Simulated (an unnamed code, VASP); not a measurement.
**ScHO2 in VASP and in the unnamed code**

The input INCAR:

```
SYSTEM = ScHO2
ALGO = Normal
EDIFF = 1E-7
ENCUT = 520
GGA = PS
ISIF = 2
ISMEAR = 0
LASPH = .True.
LCHARG = .False.
LREAL = .False.
LWAVE = .False.
NBANDS = 20
NELM = 100
PREC = Accurate
SIGMA = 0.05
```

Contents of KPOINTS:

```
k-points
0
Gamma
  9 9 9
  0 0 0
```

The input POSCAR:

```
ScHO2
1.0
    1.6165890435      0.9333381194      4.5309241552
   -1.6165890435      0.9333381194      4.5309241552
    0.0000000000     -1.8666762389      4.5309241552
Sc H O
1 1 2
Direct
    0.0000000000      0.0000000000      0.0000000000
    0.4185790305      0.5498010224      0.5978316050
    0.5897010000      0.5897010000      0.5897010000
    0.4102990000      0.4102990000      0.4102990000
```

Input for the unnamed code:

```yaml
crystal:
  lattice:
    - [1.6165890435, 0.9333381194, 4.5309241552]
    - [-1.6165890435, 0.9333381194, 4.5309241552]
    - [0.0, -1.8666762389, 4.5309241552]
  atoms:
    - { symbol: Sc, position: [0.0, 0.0, 0.0] }
    - { symbol: H, position: [0.4185790305, 0.5498010224, 0.597831605] }
    - { symbol: O, position: [0.589701, 0.589701, 0.589701] }
    - { symbol: O, position: [0.410299, 0.410299, 0.410299] }
basis:
  ecutwfc: 420
kpoints:
  mp_grid: { grid: [9, 9, 9] }
hamiltonian:
  xc: pbesol
scf:
  occupations: { method: gaussian, width: 0.05 }
output:
  forces: true
  stress: true
  eigenvalues: true
```

Alike in both runs: task single point; functional PBEsol; k mesh 9 × 9 × 9; occupations gaussian, width 0.05 eV; no spin polarisation.

```csv
,VASP,unnamed code
version,VASP 6.6.1,unnamed code
potentials or method,"VASP PAW PBE potentials, release 64 (Sc_sv, H, O)","scalar-relativistic, plane waves, PAW"
plane-wave cutoff (eV),520,420
valence electrons in the cell,24,24
```

The unnamed code gave:

```
gap on the k mesh at the Fermi level (eV)                     : 3.89
least direct gap on the mesh (eV)                             : 4.27
pressure (GPa)                                                : 0.1
traceless stress, the component that is largest in VASP (GPa) : 11.17
rms of the force components (eV/Å)                            : 1.325
```

Which values does VASP return?

gap on the k mesh at the Fermi level (eV): 3.87; least direct gap on the mesh (eV): 4.25; pressure (GPa): 0.8; traceless stress, the component that is largest in VASP (GPa): 11.24; rms of the force components (eV/Å): 1.347.

VASP's potentials were made for PBE, not for PBEsol. Atom by atom the forces differ by 0.052 eV/Å (rms over components). The functional is the same, so the differences come from potentials, cutoffs and numerics.
